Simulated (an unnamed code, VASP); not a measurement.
**ZnSi2N2: VASP beside the unnamed code**

```
Zn Si N
1.0
    -1.37039    1.37039    7.44782
     1.37039   -1.37039    7.44782
     1.37039    1.37039   -7.44782
Zn Si N
1 2 2
Direct
  0.00000 0.00000 0.00000
  0.67376 0.67376 0.00000
  0.32624 0.32624 0.00000
  0.80512 0.80512 0.00000
  0.19488 0.19488 0.00000
```

Change from the starting cell: species swapped into the Ba2ZnN2 type (I4/mmm, No. 139).

Alike in both runs: functional PBE; k mesh 6 × 6 × 6; occupations gaussian, width 0.1 eV; no spin polarisation.

The unnamed code relaxed the structure, and its values are those at the end. VASP's run is a single point on that final structure, the one shown.

|  | VASP | unnamed code |
| --- | --- | --- |
| version | VASP 6.6.1 | unnamed code |
| potentials or method | VASP PAW PBE potentials, release 64 (Zn, Si, N) | scalar-relativistic, plane waves, PAW |
| plane-wave cutoff (eV) | 520 | 420 |
| valence electrons in the cell | 30 | 30 |

```csv
,VASP,unnamed code,unnamed code less VASP
gap on the k mesh at the Fermi level (eV),none,none,-
pressure (GPa),0.1,0.0,-0.06
```

A gap of «none» marks a metal or a gap that the smearing closes.

The k mesh is coarse, so the values compare programs but aren't converged.

Cost of the runs:

|  | VASP | unnamed code |
| --- | --- | --- |
| wall time | not given | 82 s |
| run on | 1 core | 1 thread |
| processor | virtual AMD Turin | Intel Xeon at 2.7 GHz |
| launch command | `mpirun -np 1 vasp_std > vasp.out` | `dft run input.yaml --threads 1 --pin off --max-ram 2560MiB --backend cpu --events-out ev --progress --plain --runs-dir out` |

Each run was timed once on a host shared with other jobs, which can slow it. The unnamed code's time covers its whole relaxation, of 24 steps. The unnamed code was a development build.
